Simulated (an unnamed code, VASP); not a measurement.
**Ga3Bi2N3 in VASP and in the unnamed code**

```
Ga Bi N
1.0
     5.28596    0.00000    0.00000
     0.00000    5.28596    0.00000
     0.00000    0.00000    9.81637
Ga Bi N
3 2 3
Cartesian
  2.6430 2.6430 8.6056
  2.6430 2.6430 1.2108
  2.6430 2.6430 4.9082
  2.6430 0.0000 4.9082
  0.0000 2.6430 4.9082
  2.6430 2.6430 2.9368
  2.6430 2.6430 6.8796
  0.0000 0.0000 4.9082
```

Alike in both runs: functional PBE; k mesh 3 × 3 × 2; occupations gaussian, width 0.15 eV; no spin polarisation.

The unnamed code relaxed the structure, and its values are those at the end. VASP's run is a single point on that final structure, the one shown.

|  | VASP | unnamed code |
| --- | --- | --- |
| version | VASP 6.6.1 | unnamed code |
| potentials or method | VASP PAW PBE potentials, release 64 (Ga_d, Bi_d, N_h) | scalar-relativistic, plane waves, PAW |
| plane-wave cutoff (eV) | 1330 | 420 |
| valence electrons in the cell | 84 | 84 |

The unnamed code gave:

| Item | Value |
| --- | --- |
| gap on the k mesh at the Fermi level (eV) | none |
| pressure (GPa) | 0.1 |
| rms of the force components (eV/Å) | 0.003 |

Q: Estimate VASP's values.

A: gap on the k mesh at the Fermi level (eV): none; pressure (GPa): 0.0; rms of the force components (eV/Å): 0.049.

A gap of «none» marks a metal or a gap that the smearing closes.

The k mesh is coarse, so the values compare programs but aren't converged. Neither program's run includes spin-orbit coupling.

Run times:

- unnamed code: 54 s of wall time on 1 thread of an Arm Neoverse V2, started by `dft run input.yaml --threads 1 --pin off --max-ram 2560MiB --backend cpu --events-out ev --progress --plain --runs-dir out`.

Each run was timed once on a shared host, so it is rough. The unnamed code's time covers its whole relaxation, of 12 steps. The unnamed code was a development build.
